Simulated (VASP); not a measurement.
Write the native input for VASP 6.6.1 that does the following.

```
Task                   : single point
Functional             : r2SCAN
Potentials or basis    : VASP PAW PBE potentials, release 64 (Y_sv, Te)
Cutoff                 : 550 eV
k mesh                 : 8 × 8 × 8
Occupations            : fermi-dirac, width 0.1 eV
Spin                   : no spin polarisation
Dipole correction      : no
Further INCAR settings : ALGO = Normal; EDIFF = 1e-06; NBANDS = 21
```

Y2Te:

```
Y Te
1.0
     0.00000    3.80867    3.80867
     3.80867    0.00000    3.80867
     3.80867    3.80867    0.00000
Y Te
2 1
Direct
  0.25000 0.25000 0.25000
  0.75000 0.75000 0.75000
  0.00000 0.00000 0.00000
```

These files were run (other wordings do the same):

POSCAR

```
Y2Te
1.0
    0.0000000000      3.8086670000      3.8086670000
    3.8086670000      0.0000000000      3.8086670000
    3.8086670000      3.8086670000      0.0000000000
Y Te
2 1
Direct
    0.2500000000      0.2500000000      0.2500000000
    0.7500000000      0.7500000000      0.7500000000
    0.0000000000      0.0000000000      0.0000000000
```

INCAR.step1

```
SYSTEM = Y2Te
ALGO = Normal ; EDIFF = 1E-5
ENCUT = 550 ; GGA = PE
GGA_COMPAT = .FALSE. ; ISMEAR = -1
LASPH = .TRUE. ; LCHARG = .FALSE.
LREAL = .FALSE. ; LWAVE = .TRUE.
NBANDS = 21 ; NELM = 120
PREC = Accurate ; SIGMA = 0.1
```

INCAR.step2

```
SYSTEM = Y2Te
ALGO = Normal ; EDIFF = 1E-6
ENCUT = 550 ; GGA_COMPAT = .FALSE.
ISIF = 2 ; ISMEAR = -1
ISTART = 1 ; LASPH = .TRUE.
LCHARG = .TRUE. ; LELF = .TRUE.
LMIXTAU = .TRUE. ; LREAL = .FALSE.
LVHAR = .TRUE. ; LWAVE = .FALSE.
METAGGA = R2SCAN ; NBANDS = 21
NELM = 120 ; PREC = Accurate
SIGMA = 0.1
```

KPOINTS

```
k-points
0
G
  8 8 8
  0 0 0
```

Potentials or basis: VASP PAW PBE potentials, release 64 (Y_sv, Te).

Run with:

```bash
$ cat potpaw_PBE.64/Y_sv/POTCAR potpaw_PBE.64/Te/POTCAR > POTCAR
$ cp INCAR.step1 INCAR
$ mpirun -np 1 vasp_std > vasp.out
$ cp INCAR.step2 INCAR
$ mpirun -np 1 vasp_std > vasp.out
```

Results of the run:

```json
{
  "Pressure": "-6.9 GPa",
  "Band gap on the k mesh": "zero (bands 14 and 15 overlap by 0.90 eV)"
}
```

Caveat: the cell stands under tension; the PAW data sets were made with another functional, which shifts forces and pressure a little; spin-orbit coupling is left out, which moves the levels of the heavy elements.

Run time: 7.5 min on 1 thread of Intel Xeon 8481C, on a shared host, peak memory 0.34 GiB.
